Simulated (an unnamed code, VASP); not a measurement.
MgO in VASP and in the unnamed code

File INCAR:

```
SYSTEM = MgO
PREC = Accurate
ENCUT = 520
EDIFF = 1E-6
ISMEAR = 0
SIGMA = 0.02
LREAL = .False.
LASPH = .True.
NELM = 120
ALGO = Normal
ISIF = 2
LWAVE = .False.
LCHARG = .False.
LDIPOL = .True.
IDIPOL = 3
DIPOL = 0.5 0.5 0.500
GGA = CA
NBANDS = 11
GGA_COMPAT = .False.
NELMDL = -8
```

Contents of KPOINTS:

```
regular mesh
0
Gamma
  9 9 1
  0 0 0
```

Contents of POSCAR:

```
MgO
1.0
    3.2080000000      0.0000000000      0.0000000000
   -1.6040000000      2.7782094953      0.0000000000
    0.0000000000      0.0000000000     28.0000000000
Mg O
1 1
Direct
    0.3333333333      0.6666666667      0.5051071429
    0.6666666667      0.3333333333      0.4948928571
```

Input for the unnamed code:

```yaml
crystal:
  lattice:
    - [3.208, 0.0, 0.0]
    - [-1.604, 2.7782094953, 0.0]
    - [0.0, 0.0, 28.0]
  atoms:
    - { symbol: Mg, position: [0.3333333333, 0.6666666667, 0.5051071429] }
    - { symbol: O, position: [0.6666666667, 0.3333333333, 0.4948928571] }
  periodic: [true, true, false]
basis:
  ecutwfc: 420
kpoints:
  mp_grid: { grid: [9, 9, 1] }
hamiltonian:
  xc: lda
scf:
  occupations: { method: gaussian, width: 0.02 }
output:
  forces: true
  stress: true
  eigenvalues: true
```

Alike in both runs: task single point; functional LDA; k mesh 9 × 9 × 1; occupations gaussian, width 0.02 eV; no spin polarisation.

```csv
,VASP,unnamed code
version,VASP 6.6.1,unnamed code
potentials or method,"VASP PAW LDA potentials, release 64 (Mg, O), cutoff 520 eV","scalar-relativistic, plane waves, PAW"
valence electrons in the cell,8,16
```

The unnamed code gave:

- gap on the k mesh at the Fermi level (eV): 2.80
- least direct gap on the mesh (eV): 2.97
- rms of the force components (eV/Å): 0.804

Problem. Estimate VASP's values.

Solution. gap on the k mesh at the Fermi level (eV): 2.79; least direct gap on the mesh (eV): 2.95; rms of the force components (eV/Å): 0.817.

LDA's correlation is that of Perdew and Zunger in VASP and of Perdew and Wang (1992) in the unnamed code. Atom by atom the forces differ by 0.012 eV/Å (rms over components). VASP's potentials hold 8 valence electrons a cell and the unnamed code's 16, so a difference there can come from the potentials and not from the codes.

Cost of the runs:

|  | VASP | unnamed code |
| --- | --- | --- |
| wall time | not given | 0.65 s |
| run on | 1 core | 4 threads |
| processor | Intel Xeon Platinum 8175M (Skylake/Cascade Lake) | Intel Xeon 6975P-C (Granite Rapids) |
| launch command | `mpirun -np 1 vasp_std > vasp.out` | `dft run input.yaml --threads 4 --pin off --max-ram 12288MiB --backend cpu --events-out ev --progress --plain --runs-dir out` |

Each time is that of a single run on a shared host, so it is rough. A time includes anything else that the run computed. The unnamed code was a development build.
